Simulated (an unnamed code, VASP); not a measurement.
Two plane-wave programs on Mg7Se

```
Mg Se
1.0
     6.33271    0.00000    0.00000
     0.00000    6.33271    0.00000
     0.00000    0.00000    4.70585
Mg Se
7 1
Direct
  0.26240 0.26240 0.08299
  0.73760 0.73760 0.08299
  0.73760 0.26240 0.08299
  0.26240 0.73760 0.08299
  0.50000 0.00000 0.59206
  0.00000 0.50000 0.59206
  0.50000 0.50000 0.58736
  0.00000 0.00000 0.79110
```

Alike in both runs: task relaxation of cell and atoms; functional PBE; k mesh 6 × 6 × 8; occupations gaussian, width 0.1 eV; no spin polarisation.

|  | VASP | unnamed code |
| --- | --- | --- |
| version | VASP 6.6.1 | unnamed code |
| potentials or method | VASP PAW PBE potentials, release 64 (Mg, Se) | scalar-relativistic, plane waves, PAW |
| plane-wave cutoff (eV) | 600 | 420 |
| valence electrons in the cell | 20 | 86 |

|  | VASP | unnamed code | unnamed code less VASP |
| --- | --- | --- | --- |
| gap on the k mesh at the Fermi level, each at its own relaxed structure (eV) | none | none | - |
| relaxed volume (Å³/atom) | 23.51 | 23.56 | +0.048 |
| relaxed length of the cell vector where the two differ most in proportion (Å) | 6.374 | 6.380 | +0.0056 |

A gap of «none» marks a metal or a gap that the smearing closes. VASP's potentials hold 20 valence electrons a cell and the unnamed code's 86, so a difference there can come from the potentials and not from the codes.

Time and hardware:

- unnamed code: 95 s of wall time on 1 thread of an Intel Xeon 6975P-C (Granite Rapids), started by `dft run input.yaml --threads 1 --pin off --max-ram 2560MiB --backend cpu --events-out ev --progress --plain --runs-dir out`.

Each time is that of a single run on a shared host, so it is rough. The unnamed code's time covers its whole relaxation, of 5 steps. The unnamed code was a development build.
